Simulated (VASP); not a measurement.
# Li3Mg in VASP: single point with PBEsol

Aim: the single point of Li3Mg with PBEsol.

Everything below comes from runs of VASP 6.6.1. Logs are shortened: lines on timing, memory, paths and dates and some standing lists are left out, and cuts for length are marked.

## 1. The cell of the first run

The cell holds a slab with vacuum, 12 atoms: a = 4.303 Å, b = 4.303 Å, c = 22.759 Å, α = 90.00°, β = 90.00°, γ = 90.00°.

## 2. Single point, PBEsol

INCAR reads:

```
SYSTEM = Li3Mg
PREC     = Accurate       ! precision mode
ENCUT    = 650            ! plane-wave cutoff, eV
EDIFF    = 1E-6           ! SCF threshold, eV
ISMEAR   = -1             ! smearing method
SIGMA    = 0.1            ! smearing width, eV
LREAL    = .FALSE.        ! projectors in reciprocal space
LASPH    = .TRUE.         ! aspherical terms in the spheres
NELM     = 120            ! most SCF steps
ALGO     = Normal         ! electronic algorithm
ISIF     = 2              ! what is computed and relaxed
LWAVE    = .FALSE.        ! write WAVECAR
LCHARG   = .FALSE.        ! write CHGCAR
LDIPOL   = .TRUE.       
IDIPOL   = 3            
DIPOL    = 0.5 0.5 0.500
GGA      = PS             ! functional
NBANDS   = 28             ! bands
GGA_COMPAT= .FALSE.      
NELMDL   = -8
```

KPOINTS reads:

```
Automatic mesh
0
G
  4 4 1
  0 0 0
```

POSCAR reads:

```
Li3Mg
1.0
    4.3034400000      0.0000000000      0.0000000000
    0.0000000000      4.3034400000      0.0000000000
    0.0000000000      0.0000000000     22.7586000000
Li Mg
9 3
Direct
    0.5000000000      0.0000000000      0.3581819620
    0.0000000000      0.5000000000      0.3581819620
    0.5000000000      0.5000000000      0.2636366033
    0.5000000000      0.0000000000      0.5472726793
    0.0000000000      0.5000000000      0.5472726793
    0.5000000000      0.5000000000      0.4527273207
    0.5000000000      0.0000000000      0.7363633967
    0.0000000000      0.5000000000      0.7363633967
    0.5000000000      0.5000000000      0.6418180380
    0.0000000000      0.0000000000      0.2636366033
    0.0000000000      0.0000000000      0.4527273207
    0.0000000000      0.0000000000      0.6418180380
```

Potentials or basis: VASP PAW PBE potentials, release 64 (Li_sv, Mg).

The run is started by

```sh
cat potpaw_PBE.64/Li_sv/POTCAR potpaw_PBE.64/Mg/POTCAR > POTCAR
mpirun -np 1 vasp_std > vasp.out
```

OUTCAR:

```text
SYSTEM = Li3Mg
   PREC = Accurate
   ENCUT = 650
   EDIFF = 1E-6
   ISMEAR = -1
   LREAL = .FALSE.
   LASPH = .TRUE.
   NELM = 120
   ISIF = 2
   GGA = PS
   NELMDL = -8

 ion  position               nearest neighbor table
   1  0.500  0.000  0.358-  11 3.04  11 3.04  10 3.04  10 3.04
   2  0.000  0.500  0.358-  11 3.04  11 3.04  10 3.04  10 3.04
   3  0.500  0.500  0.264-  10 3.04  10 3.04  10 3.04  10 3.04
   4  0.500  0.000  0.547-  11 3.04  11 3.04  12 3.04  12 3.04
   5  0.000  0.500  0.547-  11 3.04  11 3.04  12 3.04  12 3.04
   6  0.500  0.500  0.453-  11 3.04  11 3.04  11 3.04  11 3.04
   7  0.500  0.000  0.736-  12 3.04  12 3.04
   8  0.000  0.500  0.736-  12 3.04  12 3.04
   9  0.500  0.500  0.642-  12 3.04  12 3.04  12 3.04  12 3.04
  10  0.000  0.000  0.264-   3 3.04   3 3.04   3 3.04   3 3.04   2 3.04   1 3.04   1 3.04   2 3.04

  11  0.000  0.000  0.453-   4 3.04   5 3.04   5 3.04   4 3.04   6 3.04   6 3.04   6 3.04   6 3.04
                             1 3.04   2 3.04   2 3.04   1 3.04
  12  0.000  0.000  0.642-   9 3.04   9 3.04   9 3.04   9 3.04   5 3.04   4 3.04   4 3.04   5 3.04
                             8 3.04   7 3.04   8 3.04   7 3.04

  LATTYP: Found a simple tetragonal cell.
 ALAT       =     4.3034400000
 C/A-ratio  =     5.2884669009

  Lattice vectors:

 A1 = (   4.3034400000,   0.0000000000,   0.0000000000)
 A2 = (   0.0000000000,   4.3034400000,   0.0000000000)
 A3 = (   0.0000000000,   0.0000000000,  22.7586000000)

Analysis of symmetry for initial positions (statically):
=====================================================================
 Subroutine PRICEL returns:
 Original cell was already a primitive cell.

 Routine SETGRP: Setting up the symmetry group for a
 simple tetragonal supercell.

 Subroutine GETGRP returns: Found  8 space group operations
 (whereof  8 operations were pure point group operations)
 out of a pool of 16 trial point group operations.

The static configuration has the point symmetry C_4v.

Analysis of symmetry for dynamics (positions and initial velocities):
=====================================================================
 Subroutine PRICEL returns:
 Original cell was already a primitive cell.

 Routine SETGRP: Setting up the symmetry group for a
 simple tetragonal supercell.

 Subroutine GETGRP returns: Found  8 space group operations
 (whereof  8 operations were pure point group operations)
 out of a pool of 16 trial point group operations.

The dynamic configuration has the point symmetry C_4v.

 Subroutine INISYM returns: Found  8 space group operations
 (whereof  8 operations are pure point group operations),
 and found     1 'primitive' translations

----------------------------------------------------------------------------------------

                                     Primitive cell

  volume of cell :     421.4801

  direct lattice vectors                    reciprocal lattice vectors
     4.303440000  0.000000000  0.000000000     0.232372242  0.000000000  0.000000000
     0.000000000  4.303440000  0.000000000     0.000000000  0.232372242  0.000000000
     0.000000000  0.000000000 22.758600000     0.000000000  0.000000000  0.043939434

  length of vectors
     4.303440000  4.303440000 22.758600000     0.232372242  0.232372242  0.043939434

  position of ions in fractional coordinates (direct lattice)
     0.500000000  0.000000000  0.358181962
     0.000000000  0.500000000  0.358181962
     0.500000000  0.500000000  0.263636603
     0.500000000  0.000000000  0.547272679
     0.000000000  0.500000000  0.547272679
     0.500000000  0.500000000  0.452727321
     0.500000000  0.000000000  0.736363397
     0.000000000  0.500000000  0.736363397
     0.500000000  0.500000000  0.641818038
     0.000000000  0.000000000  0.263636603
     0.000000000  0.000000000  0.452727321
     0.000000000  0.000000000  0.641818038

  ion indices of the primitive-cell ions
   primitive index   ion index
                 1           1
                 2           2
                 3           3
                 4           4
                 5           5
                 6           6
                 7           7
                 8           8
                 9           9
                10          10
                11          11
                12          12

----------------------------------------------------------------------------------------

 KPOINTS: Automatic mesh

Automatic generation of k-mesh.
 Grid dimensions read from file:
 generate k-points for:    4    4    1

 Generating k-lattice:

  Cartesian coordinates                     Fractional coordinates (reciprocal lattice)
     0.058093060  0.000000000  0.000000000     0.250000000  0.000000000  0.000000000
     0.000000000  0.058093060  0.000000000     0.000000000  0.250000000  0.000000000
     0.000000000  0.000000000  0.043939434     0.000000000  0.000000000  1.000000000

  Length of vectors
     0.058093060  0.058093060  0.043939434

  Shift w.r.t. Gamma in fractional coordinates (k-lattice)
     0.000000000  0.000000000  0.000000000

 Subroutine IBZKPT returns following result:
 ===========================================

 Found      6 irreducible k-points:

 Following reciprocal coordinates:
            Coordinates               Weight
  0.000000  0.000000  0.000000      1.000000
  0.250000  0.000000  0.000000      4.000000
  0.500000  0.000000  0.000000      2.000000
  0.250000  0.250000  0.000000      4.000000
  0.500000  0.250000  0.000000      4.000000
  0.500000  0.500000  0.000000      1.000000
   k-points           NKPTS =      6   k-points in BZ     NKDIM =      6   number of bands    NBANDS=     28
   number of dos      NEDOS =    301   number of ions     NIONS =     12
   total plane-waves  NPLWV = 248832
   dimension x,y,z NGX =    36 NGY =   36 NGZ =  192
   dimension x,y,z NGXF=    72 NGYF=   72 NGZF=  384
   ions per type =               9   3
   NGX,Y,Z   is equivalent  to a cutoff of  13.91, 13.91, 14.03 a.u.
   NGXF,Y,Z  is equivalent  to a cutoff of  27.81, 27.81, 28.05 a.u.
 SYSTEM =  Li3Mg
   PREC   = accura    normal or accurate (medium, high low for compatibility)
   ISTART =      0    job   : 0-new  1-cont  2-samecut
   ICHARG =      2    charge: 1-file 2-atom 10-const
   ISPIN  =      1    spin polarized calculation?
   LNONCOLLINEAR =      F non collinear calculations
   LSORBIT =      F    spin-orbit coupling
   LASPH  =      T    aspherical Exc in radial PAW
   ENCUT  =  650.0 eV  47.77 Ry    6.91 a.u.   8.95  8.95 47.31*2*pi/ulx,y,z
   NELM   =    120;   NELMIN=  2; NELMDL= -8     # of ELM steps
   EDIFF  = 0.1E-05   stopping-criterion for ELM
   LREAL  =      F    real-space projection
   EDIFFG = 0.1E-04   stopping-criterion for IOM
   NSW    =      0    number of steps for IOM
   IBRION =     -1    ionic relax: 0-MD 1-quasi-New 2-CG
   NFREE  =      0    steps in history (QN), initial steepest desc. (CG)
   ISIF   =      2    stress and relaxation
   ISYM   =      2    0-nonsym 1-usesym 2-fastsym
   POTIM  = 0.5000    time-step for ionic-motion
   TEBEG  =    0.0;   TEEND  =   0.0 temperature during run
   PSTRESS=    0.0 pullay stress
   NELECT =      33.0000    total number of electrons
   NUPDOWN=      -1.0000    fix difference up-down
   EMIN   =  10.00;   EMAX   =-10.00  energy-range for DOS
   EFERMI =   0.00;   METHOD = LEGACY
   ISMEAR =    -1;   SIGMA  =   0.10  broadening in eV -4-tet -1-fermi 0-gaus
   EFERMI_NEDOS =   21; number of points for ismear=-14 and -15
   IALGO  =     38    algorithm
   IMIX   =      4    mixing-type and parameters
     AMIX     =   0.40;   BMIX     =  1.00
     AMIX_MAG =   1.60;   BMIX_MAG =  1.00
  volume/ion in A,a.u.               =      35.12       237.02
  Fermi-wavevector in a.u.,A,eV,Ry     =   0.700359  1.323486  6.673687  0.490502
  Thomas-Fermi vector in A             =   1.784490
   LORBIT       =      0    0 simple, 1 ext, 2 COOP (PROOUT), +10 PAW based schemes
   GGA     = PS    functional components
   LHFCALC =     F    Hartree Fock is set to
   AEXX    =    0.0000 exact exchange contribution
   IVDW    =     0    specifies the selected vdW correction
   LEPSILON=     F    determine dielectric tensor
   LRPA    =     F    only Hartree local field effects (RPA)
 non-spin polarized calculation
  energy-cutoff  :      650.00
  volume of cell :      421.48
 maximum number of plane-waves:     15936
 NGX is ok and might be reduce to    36

 dipolmoment           0.000000      0.000000      0.010904 electrons x Angstroem

 number of electron      32.9999944 magnetization

 dipolmoment           0.000000      0.000000     -0.025105 electrons x Angstroem

 Free energy of the ion-electron system (eV)
  ---------------------------------------------------
  ext. energy  EPLUGINS =         0.00000000
  ---------------------------------------------------
  free energy    TOTEN  =       -21.79495422 eV

  energy without entropy =      -21.59037357  energy(sigma->0) =      -21.69266390

 E-fermi :  -0.6277     XC(G=0):  -5.0589

 val. band max:       -0.6633731936   @ k =   0.5000   0.2500   0.0000
 cond. band min:      -0.6126792384   @ k =   0.0000   0.0000   0.0000
 fundamental gap:      0.0506939551
 Fermi energy:        -0.6277101690

 k-point     1 :       0.0000    0.0000    0.0000
  band No.  band energies     occupation
      1     -46.9440      2.00000
      2     -46.9309      2.00000
      3     -46.8421      2.00000
      4     -46.2536      2.00000
      5     -46.2390      2.00000
      6     -46.2265      2.00000
[... 20 lines left out ...]
     27       3.1481      0.00000
[... 133 lines left out ...]
      6     -46.2266      2.00000
[... 20 lines left out ...]
     27       2.6301      0.00000
     28       2.6301      0.00000

------------------------ aborting loop because EDIFF is reached ----------------------------------------

 vacuum level on the upper side and lower side of the slab       (xc-potential included)        -0.592        -0.349

  FORCE on cell =-STRESS in cart. coord.  units (eV):
  Direction    XX          YY          ZZ          XY          YZ          ZX
  --------------------------------------------------------------------------------------
  -------------------------------------------------------------------------------------
  Total       -0.2395038     -0.2395038     -0.8014109      0.0000000      0.0000000      0.0000000
  in kB       -0.9104287     -0.9104287     -3.0464130      0.0000000      0.0000000      0.0000000
  external PRESSURE =      -1.6224235 kB  Pullay stress =       0.0000000 kB

 VOLUME and BASIS-vectors are now :
 -----------------------------------------------------------------------------
  energy-cutoff  :      650.00
  volume of cell :      421.48
      direct lattice vectors                 reciprocal lattice vectors
     4.303440000  0.000000000  0.000000000     0.232372242  0.000000000  0.000000000
     0.000000000  4.303440000  0.000000000     0.000000000  0.232372242  0.000000000
     0.000000000  0.000000000 22.758600000     0.000000000  0.000000000  0.043939434

 POSITION                                       TOTAL-FORCE (eV/Angst)
 -----------------------------------------------------------------------------------
      2.15172      0.00000      8.15172         0.000000     -0.000000      0.005608
      0.00000      2.15172      8.15172         0.000000     -0.000000      0.005608
      2.15172      2.15172      6.00000         0.000000      0.000000     -0.034988
      2.15172      0.00000     12.45516         0.000000     -0.000000      0.031782
      0.00000      2.15172     12.45516         0.000000     -0.000000      0.031782
      2.15172      2.15172     10.30344        -0.000000     -0.000000     -0.067614
      2.15172      0.00000     16.75860         0.000000     -0.000000      0.006316
      0.00000      2.15172     16.75860         0.000000     -0.000000      0.006316
      2.15172      2.15172     14.60688         0.000000     -0.000000      0.011223
      0.00000      0.00000      6.00000         0.000000     -0.000000      0.126554
      0.00000      0.00000     10.30344         0.000000     -0.000000     -0.028781
      0.00000      0.00000     14.60688         0.000000     -0.000000     -0.093806
 -----------------------------------------------------------------------------------
    total drift:                                0.000000      0.000000     -0.000690

  FREE ENERGIE OF THE ION-ELECTRON SYSTEM (eV)
  ---------------------------------------------------
  free  energy   TOTEN  =       -21.7949542191 eV

  energy  without entropy=      -21.5903735740  energy(sigma->0) =      -21.69266390

 vacuum level on the upper side and lower side of the slab         2.110         2.363
```

It took 4 min on 1 thread of Intel Xeon (Emerald Rapids), shared host; peak memory 0.55 GiB.

What came out:

```yaml
Free_energy: -21.7950 eV
Largest_force: 0.127 eV/Å
Band_gap_on_the_k_mesh: zero (an odd number of electrons rules out a gap without spin polarisation)
```

Forces on the atoms (eV/Å):
```
Li   0.000  0.000  0.006
Li   0.000  0.000  0.006
Li   0.000  0.000 -0.035
Li   0.000  0.000  0.032
Li   0.000  0.000  0.032
Li   0.000  0.000 -0.068
Li   0.000  0.000  0.006
Li   0.000  0.000  0.006
Li   0.000  0.000  0.011
Mg   0.000  0.000  0.127
Mg   0.000  0.000 -0.029
Mg   0.000  0.000 -0.094
```

Levels at points of the mesh, in eV from the Fermi level:
```
           k point  band 14  band 15  band 16  band 17  band 18  band 19
(0.00, 0.00, 0.00)    -1.05     0.02     0.82     1.36     1.36     1.80
(0.50, 0.00, 0.00)    -1.88    -1.28    -0.66    -0.24     0.40     0.82
(0.50, 0.50, 0.00)    -0.76    -0.76    -0.73    -0.53    -0.51    -0.51
```

Caveat: the k points lie up to 0.37 Å⁻¹ apart, too coarse for converged energies and pressures of a metal; the PAW data sets were made with another functional, which shifts forces and pressure a little.

The gap in the log of VASP goes by the Fermi energy; the results here count the filled bands.